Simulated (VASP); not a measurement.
A run of VASP 6.6.1 is set up as follows.

The input INCAR:

```
ALGO = Normal
DIPOL = 0.5 0.5 0.322
EDIFF = 1E-6
ENCUT = 520
GGA = PE
IDIPOL = 3
ISIF = 2
ISMEAR = 0
ISPIN = 2
KPAR = 4
LASPH = T
LCHARG = T
LDIPOL = T
LORBIT = 11
LREAL = Auto
LVACPOTAV = T
LVHAR = T
LWAVE = F
MAGMOM = 0 0 0 0 0 0 0 0 0 0 0 0 0 0 0 0 2
NBANDS = 52
NELM = 150
PREC = Accurate
SIGMA = 0.05
```

KPOINTS

```
k-points
0
Gamma
  4 4 1
```

POSCAR

```
Si16C
1.0
    7.7021643869      0.0000000000      0.0000000000
    0.0000000000      6.3646811531      0.0000000000
    0.0000000000      0.0000000000     19.7525434939
Si C
16 1
Direct
    0.0000000000      0.9370679262      0.2025055660
    0.5000000000      0.9370679262      0.2025055660
    0.0000000000      0.5629320738      0.2025055660
    0.5000000000      0.5629320738      0.2025055660
    0.2500000000      0.4370679262      0.2587875163
    0.7500000000      0.4370679262      0.2587875163
    0.2500000000      0.0629320738      0.2587875163
    0.7500000000      0.0629320738      0.2587875163
    0.2500000000      0.9333044689      0.3720589473
    0.7500000000      0.9333044689      0.3720589473
    0.2500000000      0.5666955311      0.3720589473
    0.7500000000      0.5666955311      0.3720589473
    0.0000000000      0.4259907553      0.4177964978
    0.5000000000      0.4259907553      0.4177964978
    0.0000000000      0.0740092447      0.4177964978
    0.5000000000      0.0740092447      0.4177964978
    0.1666666667      0.9259907553      0.4613504369
```

Potentials or basis: VASP PAW PBE potentials, release 64 (Si, C).

The run is started by

```bash
$ cat potpaw_PBE.64/Si/POTCAR potpaw_PBE.64/C/POTCAR > POTCAR
$ mpirun -np 4 vasp_std > vasp.out
```

(1) What does it give for the band gap on the k mesh?

(2) Estimate the net moment.

(3) Predict the largest force.

Results:

(1) zero (filled and empty bands overlap).

(2) 0.00 μB per cell.

(3) 1.776 eV/Å.

Run time: the PBE single point behind this (17 atoms in its input) took 36 min on 4 MPI ranks of virtual AMD Turin. The host was shared with other jobs, which can slow a run.
